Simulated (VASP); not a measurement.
Crystal: CoSi.

```
CELL_PARAMETERS angstrom
4.43800 0.00000 0.00000
0.00000 4.43800 0.00000
0.00000 0.00000 4.43800
ATOMIC_POSITIONS crystal
Co 0.14000 0.14000 0.14000
Co 0.36000 0.86000 0.64000
Co 0.64000 0.36000 0.86000
Co 0.86000 0.64000 0.36000
Si 0.84300 0.84300 0.84300
Si 0.65700 0.15700 0.34300
Si 0.34300 0.65700 0.15700
Si 0.15700 0.34300 0.65700
```

Base run:

```yaml
Program: VASP 6.6.1
Functional: PBE
Potentials_or_basis: VASP PAW PBE potentials, release 64 (Co, Si)
Cutoff: 600 eV
k_mesh: 6 × 6 × 6
Occupations: gaussian, width 0.1 eV
Spin: no spin polarisation
```

Its results: band gap on the k mesh zero (bands 26 and 27 overlap by 0.20 eV); pressure -0.4 GPa; largest force 0.271 eV/Å.

Problem. The run is repeated on the same cell with these changes: functional from PBE to LDA; potentials or basis from VASP PAW PBE potentials, release 64 (Co, Si) to VASP PAW LDA potentials, release 64 (Co, Si). What comes out?

Solution. Band gap on the k mesh zero (bands 26 and 27 overlap by 0.21 eV); pressure -12.5 GPa; largest force 0.162 eV/Å.

Caveats: the cell stands under tension (at least some runs).

Wall-clock times with 8 atoms in the input: LDA single point, 85 s; PBE single point, 2.3 min. They ran on one MPI rank of Intel Xeon (Emerald Rapids). Launch command: `mpirun -np 1 vasp_std > vasp.out`. This isn't a like-for-like benchmark. The hosts were shared, so the times are rough.
